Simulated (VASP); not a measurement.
# LiAl6Cu4 (a cell with a defect) in VASP: single point with PBEsol

Aim: the single point of LiAl6Cu4 (a cell with a defect) with PBEsol.

All numbers are computed with VASP 6.6.1; they aren't measurements. Logs are shortened: lines on timing, memory, paths and dates and some standing lists are left out, and cuts for length are marked.

### Step 1. The cell of the first run

The cell holds a defect, 11 atoms: a = 4.099 Å, b = 4.982 Å, c = 7.099 Å, α = 90.00°, β = 90.00°, γ = 90.00°.

### Step 2. Single point, PBEsol

INCAR reads:

```
SYSTEM = LiAl6Cu4
ALGO = Normal
EDIFF = 1E-6
ENCUT = 650
GGA = PS
GGA_COMPAT = .False.
ISIF = 2
ISMEAR = 0
LASPH = .True.
LCHARG = .False.
LREAL = .False.
LWAVE = .False.
NBANDS = 44
NELM = 120
PREC = Accurate
SIGMA = 0.15
```

KPOINTS reads:

```
k-points
0
Gamma
  8 6 4
  0 0 0
```

POSCAR reads:

```
LiAl6Cu4
1.0
   -4.0986257031      0.0000000000      0.0000000000
    0.0000000000      0.0000000000     -4.9819853884
    0.0000000000     -7.0990279589      0.0000000000
Al Cu Li
6 4 1
Direct
    0.0000000000      1.0000000000      0.0000000000
    0.5000000000      1.0000000000      0.5000000000
    0.5000000000      0.6484631524      0.1666666667
    0.0000000000      0.6484631524      0.6666666667
    0.0000000000      0.3515368476      0.3333333333
    0.5000000000      0.3515368476      0.8333333333
    0.5000000000      0.1576574106      0.1666666667
    0.0000000000      0.1576574106      0.6666666667
    0.0000000000      0.8423425894      0.3333333333
    0.5000000000      0.8423425894      0.8333333333
    0.4166666667      0.4999279917      0.4166666667
```

Potentials or basis: VASP PAW PBE potentials, release 64 (Al, Cu, Li_sv).

Launch:

```sh
> cat potpaw_PBE.64/Al/POTCAR potpaw_PBE.64/Cu/POTCAR potpaw_PBE.64/Li_sv/POTCAR > POTCAR
> mpirun -np 1 vasp_std > vasp.out
```

OUTCAR:

```text
SYSTEM = LiAl6Cu4
   EDIFF = 1E-6
   ENCUT = 650
   GGA = PS
   ISIF = 2
   ISMEAR = 0
   LASPH = .True.
   LREAL = .False.
   NELM = 120
   PREC = Accurate

 ion  position               nearest neighbor table
   1  0.000  0.000  0.000-   8 2.49   9 2.49   7 2.49  10 2.49   7 2.49  10 2.49   4 2.94   5 2.94
                             3 2.94   6 2.94   3 2.94   6 2.94
   2  0.500  0.000  0.500-   7 2.49  10 2.49   9 2.49   8 2.49   8 2.49   9 2.49  11 2.58  11 2.58
                             3 2.94   6 2.94   4 2.94   5 2.94   5 2.94   4 2.94
   3  0.500  0.648  0.167-  11 1.95   7 2.45   7 2.54   9 2.56   9 2.56  10 2.56   5 2.79   5 2.79
                             6 2.79   2 2.94   1 2.94   1 2.94
   4  0.000  0.648  0.667-   8 2.45   8 2.54  10 2.56  10 2.56   9 2.56  11 2.57   6 2.79   6 2.79
                             5 2.79   1 2.94   2 2.94   2 2.94
   5  0.000  0.352  0.333-  11 1.95   9 2.45   9 2.54   7 2.56   7 2.56   8 2.56  11 2.57   3 2.79
                             3 2.79   4 2.79   1 2.94   2 2.94   2 2.94
   6  0.500  0.352  0.833-  10 2.45  10 2.54   8 2.56   8 2.56   7 2.56   4 2.79   4 2.79   3 2.79
                             2 2.94   1 2.94   1 2.94
   7  0.500  0.158  0.167-   3 2.45  11 2.48   2 2.49   1 2.49   1 2.49   3 2.54   5 2.56   5 2.56
                             6 2.56
   8  0.000  0.158  0.667-   4 2.45   1 2.49   2 2.49   2 2.49   4 2.54   6 2.56   6 2.56   5 2.56

   9  0.000  0.842  0.333-   5 2.45  11 2.49   1 2.49   2 2.49   2 2.49   5 2.54   3 2.56   3 2.56
                             4 2.56
  10  0.500  0.842  0.833-   6 2.45   2 2.49   1 2.49   1 2.49   6 2.54   4 2.56   4 2.56   3 2.56

  11  0.417  0.500  0.417-   5 1.95   3 1.95   7 2.48   9 2.49   5 2.57   4 2.57   2 2.58   2 2.58

  LATTYP: Found a simple orthorhombic cell.
 ALAT       =     4.0986257031
 B/A-ratio  =     1.2155258248
 C/A-ratio  =     1.7320508076

  Lattice vectors:

 A1 = (  -4.0986257031,   0.0000000000,   0.0000000000)
 A2 = (   0.0000000000,   0.0000000000,  -4.9819853884)
 A3 = (   0.0000000000,  -7.0990279589,   0.0000000000)

Analysis of symmetry for initial positions (statically):
=====================================================================
 Subroutine PRICEL returns:
 Original cell was already a primitive cell.

 Routine SETGRP: Setting up the symmetry group for a
 simple orthorhombic supercell.

 Subroutine GETGRP returns: Found  1 space group operations
 (whereof  1 operations were pure point group operations)
 out of a pool of  8 trial point group operations.

The static configuration has the point symmetry C_1 .

Analysis of symmetry for dynamics (positions and initial velocities):
=====================================================================
 Subroutine PRICEL returns:
 Original cell was already a primitive cell.

 Routine SETGRP: Setting up the symmetry group for a
 simple orthorhombic supercell.

[... 141 lines left out ...]
     AMIX     =   0.40;   BMIX     =  1.00
     AMIX_MAG =   1.60;   BMIX_MAG =  1.00
  volume/ion in A,a.u.               =      13.18        88.93
  Fermi-wavevector in a.u.,A,eV,Ry     =   1.253043  2.367909 21.362746  1.570118
  Thomas-Fermi vector in A             =   2.386915
   LORBIT       =      0    0 simple, 1 ext, 2 COOP (PROOUT), +10 PAW based schemes
   GGA     = PS    functional components
   LHFCALC =     F    Hartree Fock is set to
   AEXX    =    0.0000 exact exchange contribution
   IVDW    =     0    specifies the selected vdW correction
   LEPSILON=     F    determine dielectric tensor
   LRPA    =     F    only Hartree local field effects (RPA)
 non-spin polarized calculation
 Gauss-broadening in eV      SIGMA  =   0.15
  energy-cutoff  :      650.00
  volume of cell :      144.96
 maximum number of plane-waves:      5494
 NGX is ok and might be reduce to    36

 number of electron      64.9999985 magnetization

 Free energy of the ion-electron system (eV)
  ---------------------------------------------------
  ext. energy  EPLUGINS =         0.00000000
  ---------------------------------------------------
  free energy    TOTEN  =       -43.55935405 eV

  energy without entropy =      -43.52401056  energy(sigma->0) =      -43.54168230

 E-fermi :   8.8148     XC(G=0): -11.2556

 val. band max:        8.8134109389   @ k =   0.3750   0.0000   0.0000
 cond. band min:       8.8153149834   @ k =   0.0000   0.3333  -0.2500
 fundamental gap:      0.0019040444
 Fermi energy:         8.8148347720

 k-point     1 :       0.0000    0.0000    0.0000
  band No.  band energies     occupation
      1     -37.4218      2.00000
      2      -2.6043      2.00000
      3      -0.1228      2.00000
      4       0.5172      2.00000
      5       2.1149      2.00000
      6       2.5604      2.00000
[... 1117 lines left out ...]
     43      14.2357      0.00000
     44      14.3685      0.00000

 [... further k-points ...]

------------------------ aborting loop because EDIFF is reached ----------------------------------------

  FORCE on cell =-STRESS in cart. coord.  units (eV):
  Direction    XX          YY          ZZ          XY          YZ          ZX
  --------------------------------------------------------------------------------------
  -------------------------------------------------------------------------------------
  Total        7.5561485      8.6059069      6.3108159      1.0085358     -1.3700647      2.1907031
  in kB       83.5163429     95.1190779     69.7519736     11.1471100    -15.1430049     24.2133290
  external PRESSURE =      82.7957981 kB  Pullay stress =       0.0000000 kB

 VOLUME and BASIS-vectors are now :
 -----------------------------------------------------------------------------
  energy-cutoff  :      650.00
  volume of cell :      144.96
      direct lattice vectors                 reciprocal lattice vectors
    -4.098625703  0.000000000  0.000000000    -0.243984221  0.000000000  0.000000000
     0.000000000  0.000000000 -4.981985388     0.000000000  0.000000000 -0.200723190
     0.000000000 -7.099027959  0.000000000     0.000000000 -0.140864356  0.000000000

 POSITION                                       TOTAL-FORCE (eV/Angst)
 -----------------------------------------------------------------------------------
      0.00000      0.00000      0.00000         0.012734      0.085097     -0.008202
     -2.04931     -3.54951      0.00000        -0.049823     -0.096366      0.010219
     -2.04931     -1.18317     -3.23063        -0.437553      3.424622     -1.374121
      0.00000     -4.73269     -3.23063         0.279327     -0.347022     -0.188945
      0.00000     -2.36634     -1.75135         2.810029      1.428257      1.513962
     -2.04931     -5.91586     -1.75135        -0.047437     -0.052268      0.036593
     -2.04931     -1.18317     -0.78545        -0.055216      0.047104     -0.227711
      0.00000     -4.73269     -0.78545        -0.060610      0.027944     -0.094013
      0.00000     -2.36634     -4.19654         0.107528     -0.001988      0.276626
     -2.04931     -5.91586     -4.19654         0.007308     -0.041280      0.044082
     -1.70776     -2.95793     -2.49063        -2.566286     -4.474100      0.011509
 -----------------------------------------------------------------------------------
    total drift:                                0.000276      0.000376     -0.000013

  FREE ENERGIE OF THE ION-ELECTRON SYSTEM (eV)
  ---------------------------------------------------
  free  energy   TOTEN  =       -43.5593540474 eV

  energy  without entropy=      -43.5240105581  energy(sigma->0) =      -43.54168230
```

OSZICAR:

```text
N       E                     dE             d eps       ncg     rms          rms(c)
DAV:   1     0.519448231870E+03    0.51945E+03   -0.29451E+04  8808   0.209E+03
[... 11 lines left out ...]
DAV:  13    -0.435595166525E+02    0.24669E-04   -0.12627E-03 12080   0.114E+00    0.106E-01
DAV:  14    -0.435593458117E+02    0.17084E-03   -0.75171E-04 13880   0.597E-01    0.173E-02
DAV:  15    -0.435593531976E+02   -0.73859E-05   -0.11558E-04 13728   0.226E-01    0.132E-02
DAV:  16    -0.435593567403E+02   -0.35427E-05   -0.18893E-05 13496   0.862E-02    0.149E-02
DAV:  17    -0.435593553436E+02    0.13967E-05   -0.15518E-06  5964   0.254E-02    0.899E-03
DAV:  18    -0.435593539361E+02    0.14075E-05   -0.55716E-06  9224   0.501E-02    0.138E-03
DAV:  19    -0.435593540474E+02   -0.11130E-06   -0.99982E-07  6568   0.104E-02
   1 F= -.43559354E+02 E0= -.43541682E+02  d E =-.353435E-01
```

Wall time 24 min (1 thread of Intel Xeon 8259CL, shared host); peak memory 0.77 GiB.

What came out:

```
Free energy            : -43.5594 eV
Pressure               : 8.3 GPa
Largest force          : 5.158 eV/Å
Band gap on the k mesh : zero (an odd number of electrons rules out a gap without spin polarisation)
```

Forces on the atoms (eV/Å):
```
Al   0.013  0.085 -0.008
Al  -0.050 -0.096  0.010
Al  -0.438  3.425 -1.374
Al   0.279 -0.347 -0.189
Al   2.810  1.428  1.514
Al  -0.047 -0.052  0.037
Cu  -0.055  0.047 -0.228
Cu  -0.061  0.028 -0.094
Cu   0.108 -0.002  0.277
Cu   0.007 -0.041  0.044
Li  -2.566 -4.474  0.012
```

Caveat: the PAW data sets were made with another functional, which shifts forces and pressure a little.
